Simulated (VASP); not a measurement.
Here is a VASP 6.6.1 calculation.

Contents of INCAR:

```
PREC = Accurate
ENCUT = 520
EDIFF = 1E-8
ISMEAR = -1
SIGMA = 0.05
LREAL = False
LASPH = True
NELM = 60
ALGO = Normal
ISIF = 2
LWAVE = False
LCHARG = False
GGA = PE
LEFG = True
NBANDS = 63
```

Contents of KPOINTS:

```
Automatic mesh
0
Gamma
  6 6 3
```

POSCAR

```
HfIn4SiO6
1.0
    5.2774300000      0.0000000000      0.0000000000
   -2.6387200000      4.5703900000      0.0000000000
    0.0000000000      0.0000000000     10.5590500000
Hf In Si O
1 4 1 6
Direct
    0.6666700000      0.3333300000      0.0000000000
    0.0000000000      0.0000000000      0.3044600000
    0.0000000000      0.0000000000      0.6955400000
    0.3333300000      0.6666700000      0.7891900000
    0.3333300000      0.6666700000      0.2108100000
    0.0000000000      0.0000000000      0.0000000000
    0.9730000000      0.7049600000      0.8997200000
    0.2950400000      0.0270000000      0.1002800000
    0.2950400000      0.2680400000      0.8997200000
    0.7319600000      0.7049600000      0.1002800000
    0.7319600000      0.0270000000      0.8997200000
    0.9730000000      0.2680400000      0.1002800000
```

Potentials or basis: VASP PAW PBE potentials, release 64 (Hf_pv, In_d, Si, O).

The run is started by

```bash
$ cat potpaw_PBE.64/Hf_pv/POTCAR potpaw_PBE.64/In_d/POTCAR potpaw_PBE.64/Si/POTCAR potpaw_PBE.64/O/POTCAR > POTCAR
$ mpirun -np 1 vasp_std > vasp.out
```

(1) Predict the largest force.

(2) Estimate the pressure.

(3) What does it give for the band gap on the k mesh?

Answers

(1) 0.148 eV/Å.

(2) -0.4 GPa.

(3) 0.06 eV (least direct gap 1.67 eV).

Caveat: the smearing spreads over this small gap; semilocal functionals underestimate gaps, and a narrow one can read as zero; without QUAD_EFG the Cq values of the log hold for a quadrupole moment of 1 mb, not for the nuclei; spin-orbit coupling is left out, which moves the levels of the heavy elements.

Timing: the VASP run behind this (12 atoms in its input) took 18 min on one MPI rank of Intel Xeon 8481C. The host was shared, so the time is rough.
